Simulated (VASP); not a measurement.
In16AgO24 (a cell with a defect), 41 atoms in the cell. The cell holds a defect, 41 atoms: a = 8.910 Å, b = 8.910 Å, c = 8.910 Å, α = 109.47°, β = 109.47°, γ = 109.47°. 

- Program: VASP 6.6.1
- Task: single point
- Functional: PBE
- Potentials or basis: VASP PAW PBE potentials, release 64 (In_d, O, Ag)
- Cutoff: 520 eV
- k mesh: 1 × 1 × 1
- Occupations: fermi-dirac, width 0.01 eV
- Spin: no spin polarisation
- Dipole correction: no
- Charge: 1
- Further INCAR settings: LREAL = Auto; ALGO = Normal; EDIFF = 1e-06; NBANDS = 208; NELECT = 362.0

Potentials or basis: VASP PAW PBE potentials, release 64 (In_d, O, Ag).

Command:

```sh
$ cat potpaw_PBE.64/In_d/POTCAR potpaw_PBE.64/O/POTCAR potpaw_PBE.64/Ag/POTCAR > POTCAR
$ mpirun -np 1 vasp_gam > vasp.out
```

Hardware: 1 thread of Intel Xeon 8259CL, on a shared host.

Task: How long does it take, and how much memory?

Result: Wall time 8.6 min on 1 thread of Intel Xeon 8259CL, with other jobs on the host, peak memory 0.7 GiB. Counts: scf iterations 18, k points 1.
